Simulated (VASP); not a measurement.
BP, 2 atoms in the cell. It takes space group R3m (No. 160, trigonal). The conventional cell has a = 3.192 Å, b = 3.192 Å, c = 7.865 Å, α = 90.00°, β = 90.00°, γ = 120.00°. B (site symmetry 3m) has 4 P at 1.96 Å within 2.6 Å. P (site symmetry 3m) has 4 B at 1.96 Å within 2.6 Å.  This cell differs from its parent crystal: epitaxial 111 strain -0.5%.

- Program: VASP 6.6.1
- Task: single point
- Functional: PBE
- Potentials or basis: VASP PAW PBE potentials, release 64 (B, P)
- Cutoff: 520 eV
- k mesh: 6 × 6 × 6
- Occupations: gaussian, width 0.01 eV
- Spin: no spin polarisation
- Dipole correction: no
- Further INCAR settings: ALGO = Normal; EDIFF = 1e-06; NBANDS = 11

Potentials or basis: VASP PAW PBE potentials, release 64 (B, P).

The run is started by

```console
$ cat potpaw_PBE.64/B/POTCAR potpaw_PBE.64/P/POTCAR > POTCAR
$ mpirun -np 1 vasp_std > vasp.out
```

Hardware: 1 thread of Intel(R) Xeon(R) 6975P-C (Granite Rapids) (shared host).

Problem. How long does it take, and how much memory?

Solution. It took 2.9 s on 1 thread of Intel(R) Xeon(R) 6975P-C (Granite Rapids), on a shared host, peak memory 0.13 GiB. Counts: scf iterations 13, k points 32.
